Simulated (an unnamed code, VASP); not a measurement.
# Cl: VASP beside the unnamed code

The input INCAR:

```
ALGO     = Normal         # electronic algorithm
EDIFF    = 1E-8           # SCF threshold, eV
ENCUT    = 520            # plane-wave cutoff, eV
GGA      = PE             # functional
ISIF     = 2              # what is computed and relaxed
ISMEAR   = -1             # smearing method
LASPH    = T              # aspherical terms in the spheres
LCHARG   = F              # write CHGCAR
LEFG     = T            
LREAL    = F              # projectors in reciprocal space
LWAVE    = F              # write WAVECAR
NBANDS   = 10             # bands
NELM     = 100            # most SCF steps
PREC     = Accurate       # precision mode
SIGMA    = 0.05           # smearing width, eV
```

The input KPOINTS:

```
k-points
0
Gamma
  18 18 18
```

POSCAR

```
Cl
1.0
    2.9073588998      0.0000000000      0.0000000000
    0.0000000000      2.9073588998      0.0000000000
    0.0000000000      0.0000000000      2.9073588998
Cl
1
Direct
    0.0000000000      0.0000000000      0.0000000000
```

Input for the unnamed code:

```yaml
crystal:
  lattice:
    - [2.9073588998, 0.0, 0.0]
    - [0.0, 2.9073588998, 0.0]
    - [0.0, 0.0, 2.9073588998]
  atoms:
    - { symbol: Cl, position: [0.0, 0.0, 0.0] }
kpoints:
  mp_grid: { grid: [18, 18, 18] }
scf:
  occupations: { method: fermi_dirac, width: 0.05 }
hamiltonian:
  xc: pbe
  pseudopotentials: { kind: all_electron, datasets: crystal }
output:
  forces: true
  stress: true
  eigenvalues: true
  efg: { contact_densities: true }
```

Change from the starting cell: volume scaled by 1.05, crystal datasets.

Alike in both runs: task electric field gradients; functional PBE; k mesh 18 × 18 × 18; occupations fermi-dirac, width 0.05 eV; no spin polarisation.

```csv
,VASP,unnamed code
version,VASP 6.6.1,unnamed code
potentials or method,"VASP PAW PBE potentials, release 64 (Cl), cutoff 520 eV","all-electron PAW with datasets made for the crystal, scalar-relativistic"
```

```tsv
	VASP	unnamed code	unnamed code less VASP
pressure (GPa)	-1.5	-1.4	+0.09
```

The unnamed code ran all-electron here, and VASP with PAW potentials.
